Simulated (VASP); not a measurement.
Input of a VASP 6.6.1 run:

The input POSCAR:

```
GaN
1.0
   -3.1830984305      0.0000000000      0.0000000000
   -1.5915492152     -2.7566441035      0.0000000000
   -1.5913900603     -0.9187894797     10.3671924820
Ga N
4 4
Direct
    0.2814035094      0.2814035094      0.1558050524
    0.1147535094      0.1147535094      0.6558050524
    0.3647618427      0.3647618427      0.9058050524
    0.5314118427      0.5314118427      0.4058050524
    0.0519631573      0.0519631573      0.8441949476
    0.2186131573      0.2186131573      0.3441949476
    0.6352714906      0.6352714906      0.0941949476
    0.4686214906      0.4686214906      0.5941949476
```

The input INCAR.step1:

```
ALGO = Normal
EDIFF = 1E-4
ENCUT = 520
GGA = PE
ISMEAR = 0
LASPH = True
LCHARG = False
LREAL = False
LWAVE = True
NBANDS = 46
NELM = 80
PREC = Accurate
SIGMA = 0.05
```

File INCAR.step2:

```
ALGO = Normal
EDIFF = 1E-6
ENCUT = 520
ISIF = 2
ISMEAR = 0
ISTART = 1
LASPH = True
LCHARG = False
LMIXTAU = True
LREAL = False
LWAVE = False
METAGGA = R2SCAN
NBANDS = 46
NELM = 80
PREC = Accurate
SIGMA = 0.05
```

KPOINTS

```
k-points
0
Gamma
  10 10 3
```

Potentials or basis: VASP PAW PBE potentials, release 64 (Ga_d, N).

Command:

```console
$ cat potpaw_PBE.64/Ga_d/POTCAR potpaw_PBE.64/N/POTCAR > POTCAR
$ cp INCAR.step1 INCAR
$ mpirun -np 1 vasp_std > vasp.out
$ cp INCAR.step2 INCAR
$ mpirun -np 1 vasp_std > vasp.out
```

Question: Predict the band gap on the k mesh.

Answer: 1.65 eV, direct.

Question: Predict the largest force.

Answer: 0.874 eV/Å.

Question: Predict the pressure.

Answer: -0.5 GPa.

Stress tensor (GPa, compression positive):
```
-2.64  0.01  0.00
 0.01 -2.65  0.00
 0.00  0.00  3.91
```

Caveat: the PAW data sets were made with another functional, which shifts forces and pressure a little. r2SCAN opens gaps a little over a GGA but as a rule still falls short of measured ones.

Run time: the r2SCAN single point behind this (8 atoms in its input) took 14 min (wall time) on one MPI rank of Intel Xeon 6975P-C. The host was shared with other jobs, which can slow a run.
